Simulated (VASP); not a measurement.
Here is a VASP 6.6.1 calculation.

The input INCAR:

```
PREC = Accurate
ENCUT = 520
EDIFF = 1E-6
ISMEAR = 0
SIGMA = 0.05
LREAL = False
LASPH = True
NELM = 120
ALGO = Normal
ISIF = 2
LWAVE = False
LCHARG = False
LDIPOL = True
IDIPOL = 3
DIPOL = 0.5 0.5 0.344
GGA = PE
IVDW = 12
NBANDS = 26
GGA_COMPAT = False
NELMDL = -8
```

KPOINTS

```
Automatic mesh
0
Gamma
  9 9 1
```

POSCAR

```
GaN
1.0
    3.2065728721      0.0000000000      0.0000000000
   -1.6032864360      2.7769735663      0.0000000000
    0.0000000000      0.0000000000     17.5000000000
Ga N
2 2
Direct
    0.3333333333      0.6666666667      0.2571428571
    0.6666666667      1.3333333333      0.4308485762
    0.6666666667      0.3333333333      0.2563728306
    1.0000000000      1.0000000000      0.4329311632
```

Potentials or basis: VASP PAW PBE potentials, release 64 (Ga_d, N).

Command:

```sh
$ cat potpaw_PBE.64/Ga_d/POTCAR potpaw_PBE.64/N/POTCAR > POTCAR
$ mpirun -np 1 vasp_std > vasp.out
```

Task: Predict the band gap on the k mesh.

Result: 1.71 eV (least direct gap 1.96 eV).

Task: What does it give for the dispersion energy per atom?

Result: -0.142 eV.

Caveat: the cell differs from its parent crystal (layers slid over each other, then relaxed in part).

Time and hardware: the PBE+D3(BJ) single point behind this (4 atoms in its input) took 3.4 min on one MPI rank of Intel Xeon 8259CL. The host was shared with other jobs, which can slow a run.
